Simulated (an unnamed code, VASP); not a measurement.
**One calculation of InAs, two programs**

The input POSCAR:

```
InAs
1.0
    0.0980939371      3.0610466959      3.0610466959
    3.0610466959      0.0980939371      3.0610466959
    3.0610466959      3.0610466959      0.0980939371
In As
1 1
Direct
    0.0027203211      0.0027203211      0.0027203211
    0.2472796789      0.2472796789      0.2472796789
```

The input INCAR.step1:

```
PREC     = Accurate       # precision mode
ENCUT    = 520            # plane-wave cutoff, eV
ISMEAR   = -1             # smearing method
SIGMA    = 0.02           # smearing width, eV
LREAL    = False          # projectors in reciprocal space
LASPH    = True           # aspherical terms in the spheres
NELM     = 80             # most SCF steps
NBANDS   = 16             # bands
GGA      = PE             # functional
ALGO     = Normal         # electronic algorithm
EDIFF    = 1E-4           # SCF threshold, eV
LWAVE    = True           # write WAVECAR
LCHARG   = False          # write CHGCAR
```

File INCAR.step2:

```
PREC     = Accurate       # precision mode
ENCUT    = 520            # plane-wave cutoff, eV
EDIFF    = 1E-7           # SCF threshold, eV
ISMEAR   = -1             # smearing method
SIGMA    = 0.02           # smearing width, eV
LREAL    = False          # projectors in reciprocal space
LASPH    = True           # aspherical terms in the spheres
NELM     = 80             # most SCF steps
ALGO     = Normal         # electronic algorithm
ISIF     = 2              # what is computed and relaxed
LWAVE    = False          # write WAVECAR
LCHARG   = False          # write CHGCAR
METAGGA  = R2SCAN         # meta-GGA
LMIXTAU  = True         
NBANDS   = 16             # bands
ISTART   = 1
```

File KPOINTS:

```
regular mesh
0
Gamma
  8 8 8
```

Input for the unnamed code:

```yaml
crystal:
  lattice:
    - [0.0980939371, 3.0610466959, 3.0610466959]
    - [3.0610466959, 0.0980939371, 3.0610466959]
    - [3.0610466959, 3.0610466959, 0.0980939371]
  atoms:
    - { symbol: In, position: [0.0027203211, 0.0027203211, 0.0027203211] }
    - { symbol: As, position: [0.2472796789, 0.2472796789, 0.2472796789] }
kpoints:
  mp_grid: { grid: [8, 8, 8] }
  band_path:
    path:
      - [0.0, 0.0, 0.0]
      - [-0.5, -0.5, 0.0]
      - [-0.375, -0.375, 0.25]
      - [-0.375, 0.0, 0.375]
      - [0.0, 0.0, 0.5]
      - [-0.5, -0.25, 0.25]
      - [-0.022868, -0.022868, -0.022868]
    npoints: 1
hamiltonian:
  xc: r2scan
scf:
  occupations: { method: fermi_dirac, width: 0.02 }
  n_extra_bands: 4
output:
  forces: true
  stress: true
  eigenvalues: true
```

Change from the starting cell: epitaxial_111 strain -3.0%.

Alike in both runs: task single point; functional r2SCAN; k mesh 8 × 8 × 8; occupations fermi-dirac, width 0.02 eV; no spin polarisation.

|  | VASP | unnamed code |
| --- | --- | --- |
| version | VASP 6.6.1 | unnamed code |
| potentials or method | VASP PAW PBE potentials, release 64 (In_d, As) | plane waves, PAW |
| plane-wave cutoff (eV) | 520 | 500 |
| valence electrons in the cell | 18 | 28 |

```csv
,VASP,unnamed code,unnamed code less VASP
pressure (GPa),2.7,2.7,0.00
"traceless stress, the component that is largest in VASP (GPa)",-1.35,-1.34,+0.009
```

VASP's potentials were made for PBE, not for r2SCAN. VASP's potentials hold 18 valence electrons a cell and the unnamed code's 28, so a difference there can come from the potentials and not from the codes.

Run times:

- unnamed code: 5.7 s of wall time on 2 threads of an AMD EPYC 7R13 (Zen 3), started by `dft run input.yaml --threads 2 --pin off --max-ram 20275MiB --backend cpu --events-out ev --progress --plain --runs-dir out`.

Each time is that of a single run on a shared host, so it is rough. A run may also have computed things that aren't shown. The unnamed code was a development build.
